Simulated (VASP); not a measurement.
A run of VASP 6.6.1:

Contents of INCAR:

```
ALGO = Normal
EDIFF = 1E-6
ENCUT = 400
GGA_COMPAT = F
ISIF = 2
ISMEAR = 0
LASPH = T
LCHARG = F
LREAL = F
LWAVE = F
NBANDS = 48
NELM = 120
PREC = Accurate
SIGMA = 0.05
```

File KPOINTS:

```
k-points
0
Gamma
  2 2 2
```

Contents of POSCAR:

```
Ag
1.0
   -3.3113080000      3.3113080000      3.3113080000
    3.3113080000     -3.3113080000      3.3113080000
    3.3113080000      3.3113080000     -3.3113080000
Ag
7
Direct
    0.0009916021      0.0007572536      0.3896901164
   -0.0766798196      0.4833266794     -0.0303590001
    0.0761018003      0.5780452921      0.5470311128
    0.5689120432      0.0801329867      0.0518465815
    0.4920169009     -0.0799599433      0.4617605792
    0.4317618597      0.5058143187     -0.0281853878
    0.5068956135      0.4318832618      0.4832159980
```

Potentials or basis: VASP PAW LDA potentials, release 64 (Ag).

Run with:

```sh
$ cat potpaw_LDA.64/Ag/POTCAR > POTCAR
$ mpirun -np 1 vasp_std > vasp.out
```

Hardware: 1 thread of Intel Xeon 8481C, on a shared host.

Task: Estimate the wall time of this run.

Result: Run time: 34 s on 1 thread of Intel Xeon 8481C (shared host), peak memory 0.19 GiB. Counts: scf iterations 12, k points 8.
